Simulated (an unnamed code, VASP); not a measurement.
## ScAl4As in VASP and in the unnamed code

```
CELL_PARAMETERS angstrom
4.99337 0.00000 0.00000
0.00000 4.99337 0.00000
0.00000 0.00000 4.48371
ATOMIC_POSITIONS crystal
Sc 0.00000 0.00000 0.50000
Al 0.77733 0.50000 0.50000
Al 0.22267 0.50000 0.50000
Al 0.50000 0.77733 0.50000
Al 0.50000 0.22267 0.50000
As 0.50000 0.50000 0.00000
```

Alike in both runs: task relaxation of cell and atoms; functional PBE; k mesh 4 × 4 × 4; occupations gaussian, width 0.1 eV; no spin polarisation.

```csv
,VASP,unnamed code
version,VASP 6.6.1,unnamed code
potentials or method,"VASP PAW PBE potentials, release 64 (Sc_sv, Al, As), cutoff 600 eV","scalar-relativistic, plane waves, PAW"
valence electrons in the cell,28,38
```

```tsv
	VASP	unnamed code	unnamed code less VASP
gap on the k mesh at the Fermi level, each at its own relaxed structure (eV)	none	none	-
relaxed volume (Å³/atom)	24.60	24.49	-0.112
relaxed cell length with the largest relative difference (Å)	6.147	6.132	-0.0156
```

A gap of «none» marks a metal or a gap that the smearing closes. VASP's potentials hold 28 valence electrons a cell and the unnamed code's 38, so a difference there can come from the potentials and not from the codes.

Noted on VASP's run: the volume moved by over 15 %.

Run times:

- unnamed code: 137 s of wall time on 1 thread of an Intel Xeon at 2.5 GHz (Skylake/Cascade Lake), started by `dft run input.yaml --threads 1 --pin off --max-ram 2560MiB --backend cpu --events-out ev --progress --plain --runs-dir out`.

Each time is that of a single run on a host shared with other jobs, which can slow it. The unnamed code's time covers its whole relaxation, of 14 steps. The unnamed code was a development build. These times show the scale of the cost.
